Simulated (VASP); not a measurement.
**GaN: dielectric tensor with PBE**

GaN:

```xyz
8
Lattice="3.2115 0.0000 0.0000 -1.6058 2.7813 0.0000 0.0000 0.0000 10.3568" Properties=species:S:1:pos:R:3 pbc="T T T"
Ga    0.0000    0.0000    2.9607
Ga    0.0000    1.8542    5.5652
Ga    1.6058    0.9271    0.3868
Ga    0.0000    0.0000    8.1391
N     0.0000    1.8542    8.7385
N     0.0000    0.0000    6.1420
N     1.6058    0.9271    3.5601
N     0.0000    0.0000    0.9636
```

| Item | Value |
| --- | --- |
| Program | VASP 6.6.1 |
| Task | dielectric tensor |
| Functional | PBE |
| Potentials or basis | VASP PAW PBE potentials, release 64 (Ga_d, N) |
| Cutoff | 520 eV |
| k mesh | 6 × 6 × 2 |
| Occupations | gaussian, width 0.01 eV |
| Spin | no spin polarisation |
| Dipole correction | no |
| Further INCAR settings | ALGO = Normal; EDIFF = 1e-08 |

* Band gap on the k mesh: 0.81 eV
* Electronic dielectric tensor (diagonal): 8.73, 8.73, 15.28
* Born charges (mean of the diagonal): Ga +2.84, +3.33 (each value once); N -3.23, -2.93 (each value once) e

Levels at points of the mesh, in eV from the valence-band top:
| k point | band 32 | band 33 | band 34 | band 35 | band 36 | band 37 | band 38 | band 39 | band 40 | band 41 |
| --- | --- | --- | --- | --- | --- | --- | --- | --- | --- | --- |
| (0.00, 0.00, 0.00) | -0.57 | -0.57 | -0.54 | -0.54 | 0.00 | 0.81 | 3.31 | 3.51 | 3.57 | 7.00 |
| (0.50, 0.00, 0.00) | -2.33 | -2.15 | -1.93 | -1.52 | -0.75 | 1.94 | 2.44 | 4.70 | 4.74 | 5.84 |
| (0.00, 0.00, 0.50) | -1.39 | -0.56 | -0.56 | -0.56 | -0.56 | 2.25 | 2.25 | 3.62 | 3.62 | 7.38 |
| (0.50, 0.00, 0.50) | -3.04 | -1.77 | -1.77 | -1.40 | -1.40 | 2.48 | 2.48 | 4.49 | 4.49 | 5.93 |

Electronic dielectric tensor:
```
 8.73  0.00  0.00
 0.00  8.73  0.00
 0.00  0.00 15.28
```

Born effective charge tensors (e):
atom 1, Ga
```
2.80 0.00 0.00
0.00 2.80 0.00
0.00 0.00 2.91
```
atom 2, Ga
```
3.33 0.00 0.00
0.00 3.33 0.00
0.00 0.00 3.32
```
atom 3, Ga
```
3.33 0.00 0.00
0.00 3.33 0.00
0.00 0.00 3.32
```
atom 4, Ga
```
2.80 0.00 0.00
0.00 2.80 0.00
0.00 0.00 2.91
```
atom 5, N
```
-3.46  0.00  0.00
 0.00 -3.46  0.00
 0.00  0.00 -2.78
```
atom 6, N
```
-2.68  0.00  0.00
 0.00 -2.68  0.00
 0.00  0.00 -3.45
```
atom 7, N
```
-3.46  0.00  0.00
 0.00 -3.46  0.00
 0.00  0.00 -2.78
```
atom 8, N
```
-2.68  0.00  0.00
 0.00 -2.68  0.00
 0.00  0.00 -3.45
```

Run time: 21 min on 1 thread of Intel(R) Xeon(R) Processor (Emerald Rapids), on a shared host, peak memory 0.41 GiB.
